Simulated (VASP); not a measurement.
# Ti (P6_3/mmc) in VASP: further runs

Runs on Ti. Level: r2SCAN. Tasks: single point.

All numbers are computed with VASP 6.6.1; they aren't measurements. Logs are shortened: lines on timing, memory, paths and dates and some standing lists are left out, and cuts for length are marked.

### Step 1. The cell of the first run

It takes space group P6_3/mmc (No. 194, hexagonal). Conventional cell: a = 2.851 Å, b = 2.851 Å, c = 9.114 Å, α = 90.00°, β = 90.00°, γ = 120.00°. Within 3.7 Å of Ti (site symmetry -3m) lie 12 Ti at 2.81 to 2.85 Å. Ti (site symmetry -6m2) has 12 Ti at 2.81 to 2.85 Å within 3.7 Å.

### Step 2. Single point, r2SCAN (16.04 Å³/atom)

Contents of POSCAR:

```
Ti
1.0
    2.8507206273      0.0000000000      0.0000000000
   -1.4253603136      2.4687964824      0.0000000000
    0.0000000000      0.0000000000      9.1141421583
Ti
4
Direct
    0.0000000000      0.0000000000      0.0000000000
    1.0000000000      0.0000000000      0.5000000000
    0.3333333333      0.6666666667      0.2500000000
    0.6666666667      0.3333333333      0.7500000000
```

Contents of INCAR.step1:

```
SYSTEM = Ti
  ALGO = Normal
  EDIFF = 1E-4
  ENCUT = 520
  GGA = PE
  ISMEAR = -1
  LASPH = .TRUE.
  LCHARG = .FALSE.
  LREAL = .FALSE.
  LWAVE = .TRUE.
  NBANDS = 32
  NELM = 100
  PREC = Accurate
  SIGMA = 0.1
```

Contents of INCAR.step2:

```
SYSTEM = Ti
  ALGO = Normal
  EDIFF = 1E-6
  ENCUT = 520
  ISIF = 2
  ISMEAR = -1
  ISTART = 1
  LASPH = .TRUE.
  LCHARG = .TRUE.
  LELF = .TRUE.
  LMIXTAU = .TRUE.
  LREAL = .FALSE.
  LVHAR = .TRUE.
  LWAVE = .FALSE.
  METAGGA = R2SCAN
  NBANDS = 32
  NELM = 100
  PREC = Accurate
  SIGMA = 0.1
```

Contents of KPOINTS:

```
k-points
0
G
  14 14 4
  0 0 0
```

Potentials or basis: VASP PAW PBE potentials, release 64 (Ti_sv).

On the command line:

```console
> cat potpaw_PBE.64/Ti_sv/POTCAR > POTCAR
> cp INCAR.step1 INCAR
> mpirun -np 1 vasp_std > vasp.out
> cp INCAR.step2 INCAR
> mpirun -np 1 vasp_std > vasp.out
```

OUTCAR:

```text
SYSTEM = Ti
   EDIFF = 1E-6
   ENCUT = 520
   ISIF = 2
   ISMEAR = -1
   ISTART = 1
   LASPH = .TRUE.
   LREAL = .FALSE.
   METAGGA = R2SCAN
   NELM = 100
   PREC = Accurate

 ion  position               nearest neighbor table
   1  0.000  0.000  0.000-   3 2.81   4 2.81   4 2.81   3 2.81   4 2.81   3 2.81
   2  0.000  0.000  0.500-   3 2.81   4 2.81   4 2.81   3 2.81   4 2.81   3 2.81
   3  0.333  0.667  0.250-   1 2.81   2 2.81   1 2.81   2 2.81   1 2.81   2 2.81
   4  0.667  0.333  0.750-   1 2.81   2 2.81   1 2.81   2 2.81   1 2.81   2 2.81

  LATTYP: Found a hexagonal cell.
 ALAT       =     2.8507206273
 C/A-ratio  =     3.1971362157

  Lattice vectors:

 A1 = (   2.8507206273,   0.0000000000,   0.0000000000)
 A2 = (  -1.4253603136,   2.4687964824,   0.0000000000)
 A3 = (   0.0000000000,   0.0000000000,   9.1141421583)

Analysis of symmetry for initial positions (statically):
=====================================================================
 Subroutine PRICEL returns:
 Original cell was already a primitive cell.

 Routine SETGRP: Setting up the symmetry group for a
 hexagonal supercell.

 Subroutine GETGRP returns: Found 24 space group operations
 (whereof 12 operations were pure point group operations)
 out of a pool of 24 trial point group operations.

The static configuration has the point symmetry D_3d.
 The point group associated with its full space group is D_6h.

Analysis of symmetry for dynamics (positions and initial velocities):
=====================================================================
 Subroutine PRICEL returns:
 Original cell was already a primitive cell.

 Routine SETGRP: Setting up the symmetry group for a
 hexagonal supercell.

 Subroutine GETGRP returns: Found 24 space group operations
 (whereof 12 operations were pure point group operations)
 out of a pool of 24 trial point group operations.

The dynamic configuration has the point symmetry D_3d.
 The point group associated with its full space group is D_6h.

 Subroutine INISYM returns: Found 24 space group operations
 (whereof 12 operations are pure point group operations),
 and found     1 'primitive' translations

----------------------------------------------------------------------------------------

                                     Primitive cell

  volume of cell :      64.1440

  direct lattice vectors                    reciprocal lattice vectors
     2.850720627  0.000000000  0.000000000     0.350788496  0.202527832  0.000000000
    -1.425360314  2.468796482  0.000000000     0.000000000  0.405055665  0.000000000
[... 91 lines left out ...]
   EDIFFG = 0.1E-04   stopping-criterion for IOM
   NSW    =      0    number of steps for IOM
   IBRION =     -1    ionic relax: 0-MD 1-quasi-New 2-CG
   NFREE  =      0    steps in history (QN), initial steepest desc. (CG)
   ISIF   =      2    stress and relaxation
   ISYM   =      2    0-nonsym 1-usesym 2-fastsym
   POTIM  = 0.5000    time-step for ionic-motion
   TEBEG  =    0.0;   TEEND  =   0.0 temperature during run
   PSTRESS=    0.0 pullay stress
   NELECT =      48.0000    total number of electrons
   NUPDOWN=      -1.0000    fix difference up-down
   EMIN   =  10.00;   EMAX   =-10.00  energy-range for DOS
   EFERMI =   0.00;   METHOD = LEGACY
   ISMEAR =    -1;   SIGMA  =   0.10  broadening in eV -4-tet -1-fermi 0-gaus
   EFERMI_NEDOS =   21; number of points for ismear=-14 and -15
   IALGO  =     38    algorithm
   IMIX   =      4    mixing-type and parameters
     AMIX     =   0.40;   BMIX     =  1.00
     AMIX_MAG =   1.60;   BMIX_MAG =  1.00
  volume/ion in A,a.u.               =      16.04       108.22
  Fermi-wavevector in a.u.,A,eV,Ry     =   1.486289  2.808679 30.056027  2.209056
  Thomas-Fermi vector in A             =   2.599594
   LORBIT       =      0    0 simple, 1 ext, 2 COOP (PROOUT), +10 PAW based schemes
   METAGGA = R2SCAN    functional components
   LHFCALC =     F    Hartree Fock is set to
   AEXX    =    0.0000 exact exchange contribution
   IVDW    =     0    specifies the selected vdW correction
   LEPSILON=     F    determine dielectric tensor
   LRPA    =     F    only Hartree local field effects (RPA)
 non-spin polarized calculation
  energy-cutoff  :      520.00
  volume of cell :       64.14
 maximum number of plane-waves:      1746
 NGX is ok and might be reduce to    24

 number of electron      48.0000002 magnetization

 Free energy of the ion-electron system (eV)
  ---------------------------------------------------
  ext. energy  EPLUGINS =         0.00000000
  ---------------------------------------------------
  free energy    TOTEN  =       -51.50610411 eV

  energy without entropy =      -51.33752928  energy(sigma->0) =      -51.42181669

 E-fermi :   9.1727     XC(G=0): -12.8222

 val. band max:        9.1716818185   @ k =   0.2143   0.1429   0.0000
 cond. band min:       9.1924334526   @ k =   0.2143   0.1429   0.2500
 fundamental gap:      0.0207516341
 Fermi energy:         9.1727131066

 k-point     1 :       0.0000    0.0000    0.0000
  band No.  band energies     occupation
      1     -49.8077      2.00000
      2     -49.7235      2.00000
      3     -49.7008      2.00000
      4     -49.6149      2.00000
      5     -25.4438      2.00000
      6     -25.0000      2.00000
[... 829 lines left out ...]
     31      12.0912      0.00000
     32      12.3997      0.00000

 [... further k-points ...]

------------------------ aborting loop because EDIFF is reached ----------------------------------------

  FORCE on cell =-STRESS in cart. coord.  units (eV):
  Direction    XX          YY          ZZ          XY          YZ          ZX
  --------------------------------------------------------------------------------------
  -------------------------------------------------------------------------------------
  Total        4.6827483      4.6827483      4.5516639      0.0000000     -0.0000000      0.0000000
  in kB      116.9649256    116.9649256    113.6907220      0.0000000     -0.0000000      0.0000000
  external PRESSURE =     115.8735244 kB  Pullay stress =       0.0000000 kB

 VOLUME and BASIS-vectors are now :
 -----------------------------------------------------------------------------
  energy-cutoff  :      520.00
  volume of cell :       64.14
      direct lattice vectors                 reciprocal lattice vectors
     2.850720627  0.000000000  0.000000000     0.350788496  0.202527832  0.000000000
    -1.425360314  2.468796482  0.000000000     0.000000000  0.405055665  0.000000000
     0.000000000  0.000000000  9.114142158     0.000000000  0.000000000  0.109719596

 POSITION                                       TOTAL-FORCE (eV/Angst)
 -----------------------------------------------------------------------------------
      0.00000      0.00000      0.00000         0.000000      0.000000      0.000000
      0.00000      0.00000      4.55707         0.000000      0.000000      0.000000
     -0.00000      1.64586      2.27854        -0.000000     -0.000000      0.000000
      1.42536      0.82293      6.83561         0.000000      0.000000      0.000000
 -----------------------------------------------------------------------------------
    total drift:                               -0.000000      0.000000      0.000000

  FREE ENERGIE OF THE ION-ELECTRON SYSTEM (eV)
  ---------------------------------------------------
  free  energy   TOTEN  =       -51.5061041134 eV

  energy  without entropy=      -51.3375292754  energy(sigma->0) =      -51.42181669
```

OSZICAR.step1:

```text
N       E                     dE             d eps       ncg     rms          rms(c)
DAV:   1     0.622950234533E+03    0.62295E+03   -0.24171E+04  4624   0.191E+03
DAV:   2     0.423635344123E+02   -0.58059E+03   -0.56649E+03  4648   0.562E+02
DAV:   3    -0.279080683588E+02   -0.70272E+02   -0.66820E+02  7448   0.167E+02
DAV:   4    -0.343804423106E+02   -0.64724E+01   -0.63813E+01  6776   0.482E+01
DAV:   5    -0.346629057281E+02   -0.28246E+00   -0.28227E+00  7136   0.900E+00    0.180E+01
DAV:   6    -0.310456448837E+02    0.36173E+01   -0.12305E+01  5872   0.312E+01    0.497E+00
DAV:   7    -0.311105922456E+02   -0.64947E-01   -0.20747E+00  6512   0.126E+01    0.376E+00
DAV:   8    -0.310741699232E+02    0.36422E-01   -0.93320E-01  6576   0.946E+00    0.303E+00
DAV:   9    -0.311038455151E+02   -0.29676E-01   -0.52875E-01  6048   0.767E+00    0.906E-01
DAV:  10    -0.310914672210E+02    0.12378E-01   -0.77168E-02  5792   0.291E+00    0.109E-01
DAV:  11    -0.310918095436E+02   -0.34232E-03   -0.68516E-03  6552   0.658E-01    0.138E-01
DAV:  12    -0.310918849069E+02   -0.75363E-04   -0.10637E-03  5144   0.225E-01    0.236E-02
DAV:  13    -0.310918844553E+02    0.45156E-06   -0.72376E-05  3544   0.761E-02
   1 F= -.31091884E+02 E0= -.30992339E+02  d E =-.199090E+00
```

Wall time 4.6 min (1 thread of Intel Xeon 6975P-C (Granite Rapids), shared host); peak memory 0.27 GiB.

What came out:

```yaml
Free_energy: -51.5061 eV
Pressure: 11.6 GPa
Band_gap_on_the_k_mesh: zero (bands 24 and 25 overlap by 1.35 eV)
```

Caveat: the cell stands under pressure; the PAW data sets were made with another functional, which shifts forces and pressure a little.

### Step 3. Single point, r2SCAN (16.73 Å³/atom)

This run uses another cell than the first one, of 16.73 Å³/atom.

Contents of POSCAR:

```
Ti
1.0
    2.8914507106      0.0000000000      0.0000000000
   -1.4457253553      2.5040697691      0.0000000000
    0.0000000000      0.0000000000      9.2443617825
Ti
4
Direct
    0.0000000000      0.0000000000      0.0000000000
    1.0000000000      0.0000000000      0.5000000000
    0.3333333333      0.6666666667      0.2500000000
    0.6666666667      0.3333333333      0.7500000000
```

Contents of INCAR.step1:

```
SYSTEM = Ti
PREC     = Accurate       ! precision mode
ENCUT    = 520            ! plane-wave cutoff, eV
ISMEAR   = -1             ! smearing method
SIGMA    = 0.1            ! smearing width, eV
LREAL    = .FALSE.        ! projectors in reciprocal space
LASPH    = .TRUE.         ! aspherical terms in the spheres
NELM     = 100            ! most SCF steps
NBANDS   = 32             ! bands
GGA      = PE             ! functional
ALGO     = Normal         ! electronic algorithm
EDIFF    = 1E-4           ! SCF threshold, eV
LWAVE    = .TRUE.         ! write WAVECAR
LCHARG   = .FALSE.        ! write CHGCAR
```

Contents of INCAR.step2:

```
SYSTEM = Ti
PREC     = Accurate       ! precision mode
ENCUT    = 520            ! plane-wave cutoff, eV
EDIFF    = 1E-6           ! SCF threshold, eV
ISMEAR   = -1             ! smearing method
SIGMA    = 0.1            ! smearing width, eV
LREAL    = .FALSE.        ! projectors in reciprocal space
LASPH    = .TRUE.         ! aspherical terms in the spheres
NELM     = 100            ! most SCF steps
ALGO     = Normal         ! electronic algorithm
ISIF     = 2              ! what is computed and relaxed
LWAVE    = .FALSE.        ! write WAVECAR
LCHARG   = .FALSE.        ! write CHGCAR
METAGGA  = R2SCAN         ! meta-GGA
LMIXTAU  = .TRUE.       
NBANDS   = 32             ! bands
ISTART   = 1
```

Contents of KPOINTS:

```
regular mesh
0
G
  14 14 4
  0 0 0
```

Potentials or basis: VASP PAW PBE potentials, release 64 (Ti_sv).

On the command line:

```console
> cat potpaw_PBE.64/Ti_sv/POTCAR > POTCAR
> cp INCAR.step1 INCAR
> mpirun -np 1 vasp_std > vasp.out
> cp INCAR.step2 INCAR
> mpirun -np 1 vasp_std > vasp.out
```

Run time: 5.6 min. Hardware: 1 thread of Intel Xeon 6975P-C (Granite Rapids), shared host; peak memory 0.27 GiB.

Results (log left out):

* Free energy: -51.6550 eV
* Pressure: 5.5 GPa
* Band gap on the k mesh: zero (bands 24 and 25 overlap by 1.29 eV)

Stress tensor (GPa, compression positive):
```
5.54 0.00 0.00
0.00 5.54 0.00
0.00 0.00 5.38
```

Levels at points of the mesh, in eV from the Fermi level:
| k point | band 22 | band 23 | band 24 | band 25 | band 26 | band 27 |
| --- | --- | --- | --- | --- | --- | --- |
| (0.00, 0.00, 0.00) | 0.15 | 0.69 | 0.82 | 0.82 | 0.88 | 0.88 |
| (0.50, 0.00, 0.00) | -1.33 | -1.16 | -0.20 | 0.15 | 0.77 | 1.27 |
| (0.00, 0.00, 0.50) | 0.12 | 0.74 | 0.74 | 0.96 | 0.96 | 0.96 |
| (0.50, 0.00, 0.50) | -1.65 | -0.31 | -0.31 | 0.81 | 0.81 | 1.14 |

Caveat: the cell stands under pressure; the PAW data sets were made with another functional, which shifts forces and pressure a little.

The gap in the log of VASP goes by the Fermi energy; the results here count the filled bands.